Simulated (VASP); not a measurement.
AcP: single point with PBE

Crystal: AcP.

```
Ac P
1.0
     0.00000    3.23174    3.23174
     3.23174    0.00000    3.23174
     3.23174    3.23174    0.00000
Ac P
1 1
Direct
  0.50000 0.50000 0.50000
  0.00000 0.00000 0.00000
```

| Quantity | Value |
| --- | --- |
| Program | VASP 6.6.1 |
| Task | single point |
| Functional | PBE |
| Potentials or basis | VASP PAW PBE potentials, release 64 (Ac, P) |
| Cutoff | 500 eV |
| k mesh | 6 × 6 × 6 |
| Occupations | gaussian, width 0.05 eV |
| Spin | no spin polarisation |
| Dipole correction | no |
| Further INCAR settings | ALGO = Normal; EDIFF = 1e-06; NBANDS = 15 |

```yaml
Pressure: -4.5 GPa
Band_gap_on_the_k_mesh: 0.21 eV (least direct gap 0.41 eV)
```

Levels at points of the mesh, in eV from the valence-band top:
```
           k point  band 5  band 6  band 7  band 8  band 9  band 10  band 11  band 12
(0.00, 0.00, 0.00)   -8.96    0.00    0.00    0.00    1.97     1.97     1.97     2.37
(0.50, 0.00, 0.00)   -7.72   -2.95   -1.43   -1.43    3.33     4.49     4.67     4.67
(0.50, 0.50, 0.00)   -8.55   -0.83   -0.19   -0.19    0.21     4.11     4.14     5.30
```

Wall time 18 s on 1 thread of AMD EPYC 7R13 Processor (Zen 3), on a shared host, peak memory 0.18 GiB.

Caveat: the cell stands under tension; spin-orbit coupling is left out, which moves the levels of the heavy elements. A k mesh can miss the band edges.
